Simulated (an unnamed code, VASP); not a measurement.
**MnO2 in VASP and in the unnamed code**

```
CELL_PARAMETERS angstrom
1.43789 0.83017 4.61429
-1.43789 0.83017 4.61429
0.00000 -1.66034 4.61429
ATOMIC_POSITIONS crystal
Mn 0.00000 0.00000 0.00000
O 0.73564 0.73564 0.73564
O 0.26436 0.26436 0.26436
```

Alike in both runs: task single point; functional PBE; k mesh 11 × 11 × 11; occupations fermi-dirac, width 0.05 eV; collinear spin.

```csv
,VASP,unnamed code
version,VASP 6.6.1,unnamed code
potentials or method,"VASP PAW PBE potentials, release 64 (Mn_sv, O)",unnamed-code PAW
plane-wave cutoff (eV),700,420
valence electrons in the cell,27,27
```

VASP gave:

- gap on the k mesh at the Fermi level (eV): 0.94
- least direct gap on the mesh (eV): 1.01
- pressure (GPa): 0.7
- traceless stress, the component that is largest in VASP (GPa): 0.48
- rms of the force components (eV/Å): 0.038
- net moment per atom (μB): 1.00
- size of the moment on the site where the two differ most (μB): 2.74

Question: Which values does the unnamed code return?

Answer: gap on the k mesh at the Fermi level (eV): 0.95; least direct gap on the mesh (eV): 1.02; pressure (GPa): 1.0; traceless stress, the component that is largest in VASP (GPa): 0.57; rms of the force components (eV/Å): 0.029; net moment per atom (μB): 1.00; size of the moment on the site where the two differ most (μB): 2.51.

Site moments also hang on the region over which each program counts them. Atom by atom the forces differ by 0.009 eV/Å (rms over components).

Noted on the unnamed code's run: odd divisions of the mesh miss points on the zone boundary, where band edges often lie, so the gap on the mesh can be too wide.

Run times:

|  | VASP | unnamed code |
| --- | --- | --- |
| wall time | not given | 2.3 s |
| run on | 1 core | 2 threads |
| processor | Intel Xeon Platinum 8488C (Sapphire Rapids) | AMD EPYC 9B45 (Zen 5) |
| launch command | `mpirun -np 1 vasp_std > vasp.out` | `dft run input.yaml --threads 2 --pin off --max-ram 5120MiB --backend cpu --events-out ev --progress --plain --runs-dir out` |

Each run was timed once on a host shared with other jobs, which can slow it. A time includes anything else that the run computed. The unnamed code was a development build.
